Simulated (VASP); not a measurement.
Write the native input for VASP 6.6.1 that does the following.

```yaml
Task: single point
Functional: PBE
Potentials_or_basis: VASP PAW PBE potentials, release 64 (Zr_sv, Si)
Cutoff: 520 eV
k_mesh: 10 × 4 × 10
Occupations: gaussian, width 0.1 eV
Spin: no spin polarisation
Dipole_correction: no
Further_INCAR_settings: ALGO = Normal; EDIFF = 1e-07; NBANDS = 52
```

The structure of ZrSi2 lies in POSCAR:

```
ZrSi2
1.0
    3.7051806666      0.0000000000      0.0000000000
    0.0000000000     14.7880262677      0.0000000000
    0.0000000000      0.0000000000      3.6790720131
Zr Si
4 8
Direct
    0.0000000000      0.1053334625      0.2500000000
    0.5000000000      0.3946665375      0.7500000000
    0.5000000000      0.6053334625      0.2500000000
    0.0000000000      0.8946665375      0.7500000000
    0.0000000000      0.4469000556      0.2500000000
    0.5000000000      0.0530999444      0.7500000000
    0.5000000000      0.2496876945      0.2500000000
    0.0000000000      0.2503123055      0.7500000000
    0.5000000000      0.9469000556      0.2500000000
    0.0000000000      0.5530999444      0.7500000000
    0.0000000000      0.7496876945      0.2500000000
    0.5000000000      0.7503123055      0.7500000000
```

One way to write it, as run:

INCAR

```
PREC = Accurate
ENCUT = 520
EDIFF = 1E-7
ISMEAR = 0
SIGMA = 0.1
LREAL = False
LASPH = True
NELM = 60
ALGO = Normal
ISIF = 2
LWAVE = False
LCHARG = True
GGA = PE
LELF = True
LVHAR = True
NBANDS = 52
```

KPOINTS

```
Automatic mesh
0
Gamma
  10 4 10
```

Potentials or basis: VASP PAW PBE potentials, release 64 (Zr_sv, Si).

Run with:

```sh
$ cat potpaw_PBE.64/Zr_sv/POTCAR potpaw_PBE.64/Si/POTCAR > POTCAR
$ mpirun -np 1 vasp_std > vasp.out
```

Results of the run:

```
Pressure               : 0.0 GPa
Largest force          : 0.012 eV/Å
Band gap on the k mesh : zero (bands 40 and 41 overlap by 0.97 eV)
```

Run time: 8.1 min on 1 thread of Intel(R) Xeon(R) 6975P-C (Granite Rapids), with other jobs on the host, peak memory 0.84 GiB.
